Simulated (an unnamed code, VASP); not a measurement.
NbH: VASP beside the unnamed code

File INCAR:

```
SYSTEM = NbH
  PREC = Accurate
  ENCUT = 520
  EDIFF = 1E-6
  ISMEAR = 0
  SIGMA = 0.15
  LREAL = .False.
  LASPH = .True.
  NELM = 100
  ALGO = Normal
  ISIF = 2
  LWAVE = .False.
  LCHARG = .False.
  GGA = PS
  NBANDS = 14
```

Contents of KPOINTS:

```
Automatic mesh
0
Gamma
  20 20 20
  0 0 0
```

Contents of POSCAR:

```
NbH
1.0
   -1.6069640000      1.6069640000      1.9843010000
    1.6069640000     -1.6069640000      1.9843010000
    1.6069640000      1.6069640000     -1.9843010000
Nb H
1 1
Direct
    0.0000000000      0.0000000000      0.0000000000
    0.3442990048      0.3442990048     -0.1980119353
```

Input for the unnamed code:

```yaml
crystal:
  lattice:
    - [-1.606964, 1.606964, 1.984301]
    - [1.606964, -1.606964, 1.984301]
    - [1.606964, 1.606964, -1.984301]
  atoms:
    - { symbol: Nb, position: [0.0, 0.0, 0.0] }
    - { symbol: H, position: [0.3442990048, 0.3442990048, -0.1980119353] }
basis:
  ecutwfc: 420
kpoints:
  mp_grid: { grid: [20, 20, 20] }
hamiltonian:
  xc: pbesol
scf:
  occupations: { method: gaussian, width: 0.15 }
output:
  forces: true
  stress: true
  eigenvalues: true
```

Alike in both runs: task single point; functional PBEsol; k mesh 20 × 20 × 20; occupations gaussian, width 0.15 eV; no spin polarisation.

|  | VASP | unnamed code |
| --- | --- | --- |
| version | VASP 6.6.1 | unnamed code |
| potentials or method | VASP PAW PBE potentials, release 64 (Nb_sv, H), cutoff 520 eV | scalar-relativistic, plane waves, PAW |
| valence electrons in the cell | 14 | 14 |

VASP gave:

* gap on the k mesh at the Fermi level (eV): none
* pressure (GPa): -0.4
* traceless stress, the component that is largest in VASP (GPa): 9.84
* rms of the force components (eV/Å): 0.838

Q: What did the unnamed code give for the same quantities?

A: gap on the k mesh at the Fermi level (eV): none; pressure (GPa): 0.0; traceless stress, the component that is largest in VASP (GPa): 9.87; rms of the force components (eV/Å): 0.841.

VASP's potentials were made for PBE, not for PBEsol. Atom by atom the forces differ by 0.003 eV/Å (rms over components). A gap of «none» marks a metal or a gap that the smearing closes. The functional is the same, so the differences come from potentials, cutoffs and numerics.
